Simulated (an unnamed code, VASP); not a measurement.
Fe in VASP and in the unnamed code

```xyz
2
Lattice="0.0000 1.7845 1.7845 3.5690 0.0000 3.5690 1.7845 1.7845 0.0000" Properties=species:S:1:pos:R:3 pbc="T T T"
Fe    0.0000    0.0000    0.0000
Fe    1.7845    0.0000    1.7845
```

Change from the starting cell: parallel moments scaled by 0.1, plain SCF.

Alike in both runs: task single point; functional r2SCAN; k mesh 12 × 6 × 12; occupations fermi-dirac, width 0.1 eV; collinear spin.

|  | VASP | unnamed code |
| --- | --- | --- |
| version | VASP 6.6.1 | unnamed code |
| potentials or method | VASP PAW PBE potentials, release 64 (Fe) | PAW, plane waves, scalar-relativistic |
| plane-wave cutoff (eV) | 520 | 500 |
| valence electrons in the cell | 16 | 32 |

|  | VASP | unnamed code | unnamed code less VASP |
| --- | --- | --- | --- |
| pressure (GPa) | -30.5 | 12.8 | +43.38 |
| net moment per atom (μB) | 0.00 | 2.74 | +2.736 |
| size of the moment on the site where the two differ most (μB) | 0.00 | 2.84 | +2.844 |

The net moments are unlike, so the other rows may belong to different states. VASP's potentials were made for PBE, not for r2SCAN. Site moments also hang on the region over which each program counts them. VASP's potentials hold 16 valence electrons a cell and the unnamed code's 32, so a difference there can come from the potentials and not from the codes. The unnamed code's warnings: stability check not made.

Noted on VASP's run: the cell as given lies far from equilibrium.
